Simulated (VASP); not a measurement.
A run of VASP 6.6.1:

The input INCAR:

```
PREC = Accurate
ENCUT = 520
EDIFF = 1E-6
ISMEAR = -1
SIGMA = 0.05
LREAL = F
LASPH = T
NELM = 60
ALGO = Normal
ISIF = 2
LWAVE = F
LCHARG = F
GGA = B5
ALDAX = 1.0
AGGAX = 1.0
AGGAC = 1.0
ALDAC = 0.0
NBANDS = 16
```

The input KPOINTS:

```
regular mesh
0
Gamma
  11 11 11
```

POSCAR

```
CuO
1.0
    0.0000000000      2.0733527743      2.0733527743
    2.0733527743      0.0000000000      2.0733527743
    2.0733527743      2.0733527743      0.0000000000
Cu O
1 1
Direct
    0.0294977200      0.0281008700      0.9080259900
    0.4705022800      0.4718991300      0.5919740100
```

Potentials or basis: VASP PAW PBE potentials, release 64 (Cu, O).

Launch:

```sh
$ cat potpaw_PBE.64/Cu/POTCAR potpaw_PBE.64/O/POTCAR > POTCAR
$ mpirun -np 1 vasp_std > vasp.out
```

Hardware: 1 thread of Intel(R) Xeon(R) Platinum 8375C CPU @ 2.90GHz (Ice Lake), on a shared host.

How long does it take, and how much memory?

It took 120 s on 1 thread of Intel(R) Xeon(R) Platinum 8375C CPU @ 2.90GHz (Ice Lake) (shared host), peak memory 0.3 GiB. Counts: scf iterations 14, k points 666.
